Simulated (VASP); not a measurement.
Al: single point with PBE

Al, a slab with vacuum:

```
CELL_PARAMETERS angstrom
1.46024 2.52922 0.00000
-2.92049 0.00000 0.00000
0.00000 0.00000 29.58286
ATOMIC_POSITIONS crystal
Al 0.33333 0.66667 0.56472
Al 0.00000 0.00000 0.64364
Al 0.66667 0.33333 0.72147
Al 0.33333 0.66667 0.80034
```

- Program: VASP 6.6.1
- Task: single point
- Functional: PBE
- Potentials or basis: VASP PAW PBE potentials, release 64 (Al)
- Cutoff: 400 eV
- k mesh: 15 × 15 × 1
- Occupations: methfessel-paxton, width 0.1 eV
- Spin: no spin polarisation
- Dipole correction: yes
- Further INCAR settings: ALGO = Normal; EDIFF = 1e-06; NBANDS = 14; NELMDL = -8

```
Largest force          : 0.090 eV/Å
Band gap on the k mesh : zero (bands 6 and 7 overlap by 1.92 eV)
```

Forces in eV/Å, atoms in the order of the input:
```
Al   0.000  0.000  0.090
Al   0.000  0.000  0.002
Al   0.000  0.000 -0.005
Al   0.000  0.000 -0.087
```

Levels at points of the mesh, in eV from the Fermi level:
```tsv
k point	band 3	band 4	band 5	band 6	band 7	band 8	band 9	band 10
(0.00, 0.00, 0.00)	-7.84	-5.59	-3.16	-0.25	2.26	3.57	3.95	4.52
```

Wall time 2.3 min on 1 thread of Intel(R) Xeon(R) Processor (Emerald Rapids) (shared host), peak memory 0.27 GiB.
